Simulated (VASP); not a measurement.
# Ni in VASP: a series of runs, part 2 of 2

VASP 6.6.1. The steps go on from the part before.

## (3) Relaxation of cell and atoms, PBE, collinear spin, ferromagnetic start

This run uses another cell than the first one, of 11.12 Å³/atom.

Contents of INCAR:

```
SYSTEM = Ni
PREC = Accurate
ENCUT = 600
EDIFF = 1E-6
ISMEAR = -1
SIGMA = 0.08
LREAL = .FALSE.
LASPH = .TRUE.
NELM = 150
ALGO = Normal
ISIF = 3
LWAVE = .FALSE.
LCHARG = .FALSE.
ISPIN = 2
MAGMOM = 1.5
LORBIT = 11
LMAXMIX = 4
GGA = PE
IBRION = 2
NSW = 100
EDIFFG = -0.005
```

Contents of KPOINTS:

```
regular mesh
0
G
  18 18 18
  0 0 0
```

Contents of POSCAR:

```
Ni
1.0
   -1.4062500000      1.4062500000      1.4062500000
    1.4062500000     -1.4062500000      1.4062500000
    1.4062500000      1.4062500000     -1.4062500000
Ni
1
Direct
    0.0000000000      0.0000000000      0.0000000000
```

Potentials or basis: VASP PAW PBE potentials, release 64 (Ni).

On the command line:

```sh
$ cat potpaw_PBE.64/Ni/POTCAR > POTCAR
$ mpirun -np 1 vasp_std > vasp.out
```

OUTCAR:

```text
SYSTEM = Ni
   PREC = Accurate
   ENCUT = 600
   EDIFF = 1E-6
   ISMEAR = -1
   LREAL = .FALSE.
   LASPH = .TRUE.
   NELM = 150
   ISIF = 3
   ISPIN = 2
   LORBIT = 11
   GGA = PE
   IBRION = 2
   NSW = 100
   EDIFFG = -0.005

 ion  position               nearest neighbor table
   1  0.000  0.000  0.000-

  LATTYP: Found a body centered cubic cell.
 ALAT       =     2.8125000000

  Lattice vectors:

 A1 = (  -1.4062500000,   1.4062500000,   1.4062500000)
 A2 = (   1.4062500000,  -1.4062500000,   1.4062500000)
 A3 = (   1.4062500000,   1.4062500000,  -1.4062500000)

Analysis of symmetry for initial positions (statically):
=====================================================================
 Subroutine PRICEL returns:
 Original cell was already a primitive cell.

 Routine SETGRP: Setting up the symmetry group for a
 body centered cubic supercell.

 Subroutine GETGRP returns: Found 48 space group operations
 (whereof 48 operations were pure point group operations)
 out of a pool of 48 trial point group operations.

The static configuration has the point symmetry O_h .

Analysis of symmetry for dynamics (positions and initial velocities):
=====================================================================
 Subroutine PRICEL returns:
 Original cell was already a primitive cell.

 Routine SETGRP: Setting up the symmetry group for a
 body centered cubic supercell.

 Subroutine GETGRP returns: Found 48 space group operations
[... 234 lines left out ...]

 number of electron       9.9999992 magnetization       0.5512838

 Free energy of the ion-electron system (eV)
  ---------------------------------------------------
  ext. energy  EPLUGINS =         0.00000000
  ---------------------------------------------------
  free energy    TOTEN  =        -5.39320587 eV

  energy without entropy =       -5.35606380  energy(sigma->0) =       -5.37463483

 E-fermi :   9.1227     XC(G=0): -13.1938

 val. band max:        9.1191350473   @ k =   0.3889   0.1111   0.0000
 cond. band min:       9.1243905422   @ k =  -0.2778   0.3333   0.0556
 fundamental gap:      0.0052554949
 Fermi energy:         9.1227390985

 spin component 1

 k-point     1 :       0.0000    0.0000    0.0000
  band No.  band energies     occupation
      1       0.2936      1.00000
      2       6.8542      1.00000
      3       6.8542      1.00000
      4       6.8542      1.00000
      5       8.2327      0.99999
      6       8.2327      0.99999
      7      35.4723      0.00000
      8      35.4723      0.00000
      9      35.4723      0.00000
     10      40.3001      0.00000
[... 287 lines left out ...]
 k-point    24 :       0.3889    0.1111    0.0000
  band No.  band energies     occupation
      1       4.7623      1.00000
      2       6.0126      1.00000
      3       7.5466      1.00000
      4       8.1276      1.00000
      5       8.5566      0.99916
      6      10.3931      0.00000
      7      16.4879      0.00000
      8      25.2988      0.00000
      9      28.6480      0.00000
     10      34.4953      0.00000

 [... further k-points ...]

 spin component 2

 k-point     1 :       0.0000    0.0000    0.0000
  band No.  band energies     occupation
      1       0.2798      1.00000
      2       7.5111      1.00000
      3       7.5111      1.00000
      4       7.5111      1.00000
      5       8.7329      0.99241
      6       8.7329      0.99241
      7      35.3701      0.00000
      8      35.3701      0.00000
      9      35.3701      0.00000
     10      40.2301      0.00000
[... 327 lines left out ...]
  FREE ENERGIE OF THE ION-ELECTRON SYSTEM (eV)
  ---------------------------------------------------
  free  energy   TOTEN  =        -5.3932058672 eV

  energy  without entropy=       -5.3560637976  energy(sigma->0) =       -5.37463483

 reached required accuracy - stopping structural energy minimisation

 total charge

# of ion       s       p       d       tot
------------------------------------------
    1        0.488   0.481   8.329   9.297

 magnetization (x)

# of ion       s       p       d       tot
------------------------------------------
    1       -0.004  -0.017   0.581   0.560
```

Wall time 87 s (1 thread of AMD EPYC 7R13 (Zen 3), shared host); peak memory 0.13 GiB.

What came out:

```
Free energy                                           : -5.3932 eV
Relaxed volume                                        : 10.99 Å³/atom
Relaxed cell                                          : a = 2.426 Å, b = 2.426 Å, c = 2.426 Å, α = 109.47°, β = 109.47°, γ = 109.47°
Space group after relaxing (to 0.1 Å)                 : Im-3m (No. 229)
Energy gained by relaxing                             : 1.0 meV/atom
Ionic steps                                           : 3
Pressure after relaxing                               : 0.1 GPa
Net moment                                            : 0.55 μB per cell
Site moments                                          : Ni +0.56 μB
Valence electrons inside the program's atomic spheres : Ni 9.30
```

The path:
```csv
step,energy change (eV),largest force (eV/Å),pressure (GPa),volume (Å³)
1,0.0000,0.0000,-2.08,11.12
2,-0.0005,0.0000,1.70,10.89
3,-0.0010,0.0000,0.06,10.99
```

Final structure:
```
Ni
1.0
    -1.40040    1.40040    1.40040
     1.40040   -1.40040    1.40040
     1.40040    1.40040   -1.40040
Ni
1
Direct
  0.00000 0.00000 0.00000
```

Levels at points of the mesh, in eV from the Fermi level:
Spin up:
| k point | band 3 | band 4 | band 5 | band 6 | band 7 | band 8 |
| --- | --- | --- | --- | --- | --- | --- |
| (0.00, 0.00, 0.00) | -2.27 | -2.27 | -0.89 | -0.89 | 26.35 | 26.35 |
| (0.50, 0.00, 0.00) | -0.97 | -0.74 | -0.06 | 0.29 | 6.40 | 19.02 |
| (0.50, 0.50, 0.50) | -0.28 | -0.28 | -0.28 | 9.72 | 9.72 | 9.72 |
Spin down:
```csv
k point,band 2,band 3,band 4,band 5,band 6,band 7,band 8,band 9
"(0.00, 0.00, 0.00)",-1.61,-1.61,-1.61,-0.39,-0.39,26.25,26.25,26.25
"(0.50, 0.00, 0.00)",-2.57,-0.40,-0.23,0.25,0.69,6.74,18.95,19.99
"(0.50, 0.50, 0.50)",-3.80,0.46,0.46,0.46,9.75,9.75,9.75,15.67
```

## (4) Single point, PBE, collinear spin, ferromagnetic start (equal xy, yz and zx shear strains of -4 %)

Contents of INCAR:

```
SYSTEM = Ni
PREC = Accurate ; ENCUT = 520
EDIFF = 1E-6 ; ISMEAR = -1
SIGMA = 0.08 ; LREAL = .False.
LASPH = .True. ; NELM = 150
ALGO = Normal ; ISIF = 2
LWAVE = .False. ; LCHARG = .True.
ISPIN = 2 ; MAGMOM = 1.5
LORBIT = 11 ; LMAXMIX = 4
GGA = PE ; LELF = .True.
LVHAR = .True. ; NBANDS = 15
```

Contents of KPOINTS:

```
regular mesh
0
Gamma
  18 18 18
  0 0 0
```

Contents of POSCAR:

```
Ni
1.0
   -1.4569566363      1.4009198426      1.4009198426
    1.4009198426     -1.4569566363      1.4009198426
    1.4009198426      1.4009198426     -1.4569566363
Ni
1
Direct
    0.0000000000      0.0000000000      0.0000000000
```

On the command line:

```sh
$ cat potpaw_PBE.64/Ni/POTCAR > POTCAR
$ mpirun -np 1 vasp_std > vasp.out
```

It took 2.4 min on 1 thread of AMD EPYC 7R13 (Zen 3), shared host; peak memory 0.21 GiB.

It converged, with:

* Free energy: -5.3668 eV
* Pressure: 1.1 GPa
* Net moment: 0.54 μB per cell
* Site moments: Ni +0.55 μB
* Valence electrons inside the program's atomic spheres: Ni 9.30

Stress tensor (GPa, compression positive):
```
1.11 6.60 6.60
6.60 1.11 6.60
6.60 6.60 1.11
```

Levels at points of the mesh, in eV from the Fermi level:
Spin up:
```tsv
k point	band 3	band 4	band 5	band 6	band 7	band 8
(0.00, 0.00, 0.00)	-2.13	-2.13	-0.87	-0.87	25.18	26.60
(0.50, 0.00, 0.00)	-1.02	-0.85	0.00	0.64	6.89	18.71
(0.50, 0.50, 0.00)	-0.89	-0.65	-0.13	-0.05	5.95	18.24
(0.50, 0.50, 0.50)	-0.39	-0.39	-0.06	9.61	9.82	9.82
```
Spin down:
```tsv
k point	band 3	band 4	band 5	band 6	band 7	band 8
(0.00, 0.00, 0.00)	-1.49	-1.49	-0.36	-0.36	25.08	26.52
(0.50, 0.00, 0.00)	-0.47	-0.34	0.61	0.73	7.22	18.65
(0.50, 0.50, 0.00)	-0.32	-0.13	-0.09	0.61	6.29	18.24
(0.50, 0.50, 0.50)	0.33	0.33	0.67	9.64	9.85	9.85
```

Caveat: the cell differs from its parent crystal (equal xy, yz and zx shear strains of -4 %).

## (5) Overview

```tsv
task	cell	cutoff (eV)	gap on the mesh (eV)	pressure (GPa)	moment (μB)
single point	a = 2.427 Å, angles 110.3, 110.3, 107.9°, 1 atom	520	none	0.0	0.56
relaxation of cell and atoms	relaxed from a = 2.436 Å, angles 109.5°, 1 atom	600	none	0.1	0.55
single point	a = 2.459 Å, angles 110.5°, 1 atom	520	none	1.1	0.54
```

Alike in all rows: level PBE; potentials or basis VASP PAW PBE potentials, release 64 (Ni); spin collinear, ferromagnetic start; k mesh 18 × 18 × 18; smearing fermi-dirac 0.08 eV.

Total energies depend on the potentials used, so only differences within one code and one set of settings carry meaning.
